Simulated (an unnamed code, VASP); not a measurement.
# CuI: VASP beside the unnamed code

```
Cu I
1.0
     0.00000    2.91685    3.01203
     2.91685    0.00000    3.01203
     2.91685    2.91685    0.00000
Cu I
1 1
Direct
  0.00000 0.00000 0.00000
  0.25000 0.25000 0.25000
```

Change from the starting cell: biaxial_xy strain -3.2%.

Alike in both runs: task single point; functional PBE; k mesh 8 × 8 × 8; occupations fermi-dirac, width 0.02 eV; no spin polarisation.

```csv
,VASP,unnamed code
version,VASP 6.6.1,unnamed code
potentials or method,"VASP PAW PBE potentials, release 64 (Cu, I)","plane waves, PAW"
plane-wave cutoff (eV),520,420
valence electrons in the cell,18,36
```

```csv
,VASP,unnamed code,unnamed code less VASP
gap on the k mesh at the Fermi level (eV),1.36,1.33,-0.025
pressure (GPa),4.6,4.5,-0.04
"traceless stress, the component that is largest in VASP (GPa)",-0.36,-0.36,-0.004
```

VASP's potentials hold 18 valence electrons a cell and the unnamed code's 36, so a difference there can come from the potentials and not from the codes.

Neither program's run includes spin-orbit coupling.
